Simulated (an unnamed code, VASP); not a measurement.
One calculation of Al16Cu, two programs

```
Al Cu
1.0
     5.63146    0.00000    0.00000
     0.00000    7.96409    0.00000
     0.00000    0.00000   21.32889
Al Cu
16 1
Direct
  0.25000 0.25000 0.18754
  0.25000 0.75000 0.18754
  0.75000 0.25000 0.18754
  0.75000 0.75000 0.18754
  0.00000 0.00000 0.25355
  0.00000 0.50000 0.25355
  0.50000 0.00000 0.25355
  0.50000 0.50000 0.25355
  0.25000 0.25000 0.32256
  0.25000 0.75000 0.32256
  0.75000 0.25000 0.32256
  0.75000 0.75000 0.32256
  0.00000 0.00000 0.38581
  0.00000 0.50000 0.38581
  0.50000 0.00000 0.38581
  0.50000 0.50000 0.38581
  0.00000 0.00000 0.51709
```

Alike in both runs: task single point; functional PBE; dispersion D3(BJ); k mesh 5 × 4 × 1; occupations gaussian, width 0.1 eV; no spin polarisation.

|  | VASP | unnamed code |
| --- | --- | --- |
| version | VASP 6.6.1 | unnamed code |
| potentials or method | VASP PAW PBE potentials, release 64 (Al, Cu) | scalar-relativistic, plane waves, PAW |
| plane-wave cutoff (eV) | 520 | 420 |
| valence electrons in the cell | 59 | 67 |

The unnamed code gave:

```
gap on the k mesh at the Fermi level (eV)  : none
rms of the force components (eV/Å)         : 0.244
work function, face that differs most (eV) : 4.08
```

Q: Which values does VASP return?

A: gap on the k mesh at the Fermi level (eV): none; rms of the force components (eV/Å): 0.243; work function, face that differs most (eV): 4.07.

Atom by atom the forces differ by 0.002 eV/Å (rms over components). A gap of «none» marks a metal or a gap that the smearing closes. VASP's potentials hold 59 valence electrons a cell and the unnamed code's 67, so a difference there can come from the potentials and not from the codes.

Run times:

|  | VASP | unnamed code |
| --- | --- | --- |
| wall time | not given | 50 s |
| run on | 1 core | 1 thread |
| processor | AMD EPYC 9R45 (Zen 5) | Arm Neoverse V2 |
| launch command | `mpirun -np 1 vasp_std > vasp.out` | `dft run input.yaml --threads 1 --pin off --max-ram 3072MiB --backend cpu --events-out ev --progress --plain --runs-dir out` |

Each time is that of a single run on a host shared with other jobs, which can slow it. A run may also have computed things that aren't shown. The unnamed code was a development build.
